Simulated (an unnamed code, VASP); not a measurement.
# One calculation of KCl, two programs

```xyz
2
Lattice="3.7430 0.0000 0.0000 0.0000 3.7430 0.0000 0.0000 0.0000 3.6340" Properties=species:S:1:pos:R:3 pbc="T T T"
K     0.0000    0.0000    0.0000
Cl    1.8715    1.8715    1.8170
```

Change from the starting cell: equal xx and yy strain of +3 %, PAW files.

Alike in both runs: task electric field gradients; functional PBEsol; k mesh 7 × 7 × 7; occupations fermi-dirac, width 0.02 eV; no spin polarisation.

|  | VASP | unnamed code |
| --- | --- | --- |
| version | VASP 6.6.1 | unnamed code |
| potentials or method | VASP PAW PBE potentials, release 64 (K_sv, Cl) | PAW with the unnamed code's default frozen-core files, scalar-relativistic |
| plane-wave cutoff (eV) | 400 | 420 |
| valence electrons in the cell | 16 | 16 |

```tsv
	VASP	unnamed code	unnamed code less VASP
gap on the k mesh at the Fermi level (eV)	4.98	4.99	+0.005
pressure (GPa)	0.7	0.6	-0.07
traceless stress, the component that is largest in VASP (GPa)	0.94	0.94	+0.002
size of Vzz on the site where it differs most (V/Å²)	7.5	7.7	+0.23
```

VASP's potentials were made for PBE, not for PBEsol.

How long it took:

|  | VASP | unnamed code |
| --- | --- | --- |
| wall time | not given | 2.6 s |
| run on | 1 core | 1 thread |
| processor | Intel Xeon 8259CL | Arm Neoverse V2 |
| launch command | `mpirun -np 1 vasp_std > vasp.out` | `dft run input.yaml --threads 1 --pin off --max-ram 3072MiB --backend cpu --events-out ev --progress --plain --runs-dir out` |

Each run was timed once on a shared host, so it is rough. A run may also have computed things that aren't shown. The unnamed code was a development build. These times show the scale of the cost.
